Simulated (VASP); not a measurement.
A run of VASP 6.6.1:

Contents of POSCAR:

```
TiO2
1.0
   -1.8876819874      1.8876819874      4.7685283427
    1.8876819874     -1.8876819874      4.7685283427
    1.8876819874      1.8876819874     -4.7685283427
Ti O
2 4
Direct
    0.0000000000      0.0000000000      0.0000000000
    0.7500000000      0.2500000000      0.5000000000
    0.2079497060      0.2079497060      0.0000000000
    0.9579497060      0.4579497060      0.5000000000
    0.5420502940      0.0420502940      0.5000000000
    0.7920502940      0.7920502940      0.0000000000
```

The input INCAR.step1:

```
  ALGO = Normal
  EDIFF = 1E-5
  ENCUT = 660
  GGA = PE
  GGA_COMPAT = F
  ISMEAR = 0
  LASPH = T
  LCHARG = F
  LREAL = F
  LWAVE = T
  NBANDS = 33
  NELM = 120
  PREC = Accurate
  SIGMA = 0.02
```

File INCAR.step2:

```
  ALGO = Normal
  BPARAM = 11.95
  CPARAM = 0.0093
  EDIFF = 1E-6
  ENCUT = 660
  GGA_COMPAT = F
  ISIF = 2
  ISMEAR = 0
  ISTART = 1
  IVDW_NL = 2
  LASPH = T
  LCHARG = F
  LMIXTAU = T
  LREAL = F
  LUSE_VDW = T
  LWAVE = F
  METAGGA = R2SCAN
  NBANDS = 33
  NELM = 120
  PREC = Accurate
  SIGMA = 0.02
```

File KPOINTS:

```
k-points
0
Gamma
  8 8 8
```

Potentials or basis: VASP PAW PBE potentials, release 64 (Ti_sv, O).

Command:

```bash
$ cat potpaw_PBE.64/Ti_sv/POTCAR potpaw_PBE.64/O/POTCAR > POTCAR
$ cp INCAR.step1 INCAR
$ mpirun -np 1 vasp_std > vasp.out
$ cp INCAR.step2 INCAR
$ mpirun -np 1 vasp_std > vasp.out
```

Hardware: 1 thread of AMD EPYC 9755 128-Core Processor (shared host).

**Question.** How long does it take, and how much memory?

**Answer.** It took 53 min on 1 thread of AMD EPYC 9755 128-Core Processor (shared host), peak memory 0.79 GiB. Counts: k points 59.
